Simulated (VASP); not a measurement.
A run of VASP 6.6.1 is set up as follows.

Contents of INCAR:

```
SYSTEM = In3PN2
PREC = Accurate
ENCUT = 600
EDIFF = 1E-6
ISMEAR = 0
SIGMA = 0.15
LREAL = .False.
LASPH = .True.
NELM = 120
ALGO = Normal
ISIF = 2
LWAVE = .False.
LCHARG = .False.
GGA = PE
NBANDS = 36
GGA_COMPAT = .False.
```

Contents of KPOINTS:

```
Automatic mesh
0
Gamma
  3 3 3
  0 0 0
```

POSCAR

```
In3PN2
1.0
    2.9215077739     -6.3452981283      0.0000000000
    2.9215077739      6.3452981283      0.0000000000
    0.0000000000      0.0000000000      3.0886409443
In P N
3 1 2
Direct
    0.2958985039      0.7041014961      0.0000000000
    0.7041014961      0.2958985039      0.0000000000
    0.0000000000      0.0000000000      0.5000000000
    0.5000000000      0.5000000000      0.0000000000
    0.0000000000      0.5000000000      0.5000000000
    0.5000000000      0.0000000000      0.5000000000
```

Potentials or basis: VASP PAW PBE potentials, release 64 (In_d, P, N).

Run with:

```sh
$ cat potpaw_PBE.64/In_d/POTCAR potpaw_PBE.64/P/POTCAR potpaw_PBE.64/N/POTCAR > POTCAR
$ mpirun -np 1 vasp_std > vasp.out
```

(1) What does it give for the band gap on the k mesh?

(2) Predict the largest force.

(3) Estimate the pressure.

## Answers

(1) zero (bands 27 and 28 overlap by 0.15 eV).

(2) 0.014 eV/Å.

(3) 0.0 GPa.

Caveat: the k points lie up to 0.68 Å⁻¹ apart; semilocal functionals underestimate gaps, and a narrow one can read as zero; spin-orbit coupling is left out, which moves the levels of the heavy elements.

The PBE single point behind this (6 atoms in its input) took 54 s (wall time) on one MPI rank of Intel Xeon 8481C. The host was shared, so the time is rough.
